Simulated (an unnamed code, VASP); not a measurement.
## Sn2Te3Se in VASP and in the unnamed code

```
CELL_PARAMETERS angstrom
3.96920 2.29162 3.65626
-3.96920 2.29162 3.65626
0.00000 -4.58324 3.65626
ATOMIC_POSITIONS crystal
Sn 0.65049 0.65049 0.65049
Sn 0.34951 0.34951 0.34951
Te 0.00000 0.50000 0.00000
Te 0.50000 0.00000 0.00000
Te 0.00000 0.00000 0.50000
Se 0.00000 0.00000 0.00000
```

Change from the starting cell: species swapped into the Er2Al3Co type (R-3m, No. 166).

Alike in both runs: functional PBE; k mesh 6 × 6 × 6; occupations gaussian, width 0.1 eV; no spin polarisation.

The unnamed code relaxed the structure, and its values are those at the end. VASP's run is a single point on that final structure, the one shown.

```csv
,VASP,unnamed code
version,VASP 6.6.1,unnamed code
potentials or method,"VASP PAW PBE potentials, release 64 (Sn_d, Te, Se)","scalar-relativistic, plane waves, PAW"
plane-wave cutoff (eV),520,420
valence electrons in the cell,52,92
```

|  | VASP | unnamed code | unnamed code less VASP |
| --- | --- | --- | --- |
| gap on the k mesh at the Fermi level (eV) | none | none | - |
| pressure (GPa) | 0.0 | 0.0 | +0.03 |

A gap of «none» marks a metal or a gap that the smearing closes. With one functional, cell and mesh, what is left measures potentials, basis and numerics. VASP's potentials hold 52 valence electrons a cell and the unnamed code's 92, so a difference there can come from the potentials and not from the codes.

Neither program's run includes spin-orbit coupling.

Cost of the runs:

- unnamed code: 8.5 min of wall time on 1 thread of an Intel Xeon at 2.7 GHz, started by `dft run input.yaml --threads 1 --pin off --max-ram 2560MiB --backend cpu --events-out ev --progress --plain --runs-dir out`.

Each run was timed once on a host shared with other jobs, which can slow it. The unnamed code's time covers its whole relaxation, of 16 steps. The unnamed code was a development build.
